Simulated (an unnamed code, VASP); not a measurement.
One calculation of Te5As, two programs

```
Te As
1.0
     3.91637    2.26112    3.67183
    -3.91637    2.26112    3.67183
     0.00000   -4.52223    3.67183
Te As
5 1
Direct
  0.15214 0.15214 0.15214
  0.84786 0.84786 0.84786
  0.00000 0.50000 0.50000
  0.50000 0.00000 0.50000
  0.50000 0.50000 0.00000
  0.50000 0.50000 0.50000
```

Alike in both runs: task relaxation of cell and atoms; functional PBE; k mesh 6 × 6 × 6; occupations gaussian, width 0.1 eV; no spin polarisation.

|  | VASP | unnamed code |
| --- | --- | --- |
| version | VASP 6.6.1 | unnamed code |
| potentials or method | VASP PAW PBE potentials, release 64 (Te, As) | scalar-relativistic, plane waves, PAW |
| plane-wave cutoff (eV) | 600 | 420 |
| valence electrons in the cell | 35 | 95 |

|  | VASP | unnamed code | unnamed code less VASP |
| --- | --- | --- | --- |
| gap on the k mesh at the Fermi level, each at its own relaxed structure (eV) | none | none | - |
| relaxed volume (Å³/atom) | 32.49 | 32.48 | -0.011 |
| relaxed length of the cell vector where the two differ most in proportion (Å) | 5.825 | 5.824 | -0.0004 |

A gap of «none» marks a metal or a gap that the smearing closes. VASP's potentials hold 35 valence electrons a cell and the unnamed code's 95, so a difference there can come from the potentials and not from the codes.

Neither program's run includes spin-orbit coupling.

How long it took:

|  | VASP | unnamed code |
| --- | --- | --- |
| wall time | not given | 141 s |
| run on | 1 core | 1 thread |
| processor | Intel Xeon Platinum 8259CL (Skylake/Cascade Lake) | Arm Neoverse V1 |
| launch command | `mpirun -np 1 vasp_std > vasp.out` | `dft run input.yaml --threads 1 --pin off --max-ram 2560MiB --backend cpu --events-out ev --progress --plain --runs-dir out` |

Each time is that of a single run on a shared host, so it is rough. The unnamed code's time covers its whole relaxation, of 5 steps. The unnamed code was a development build.
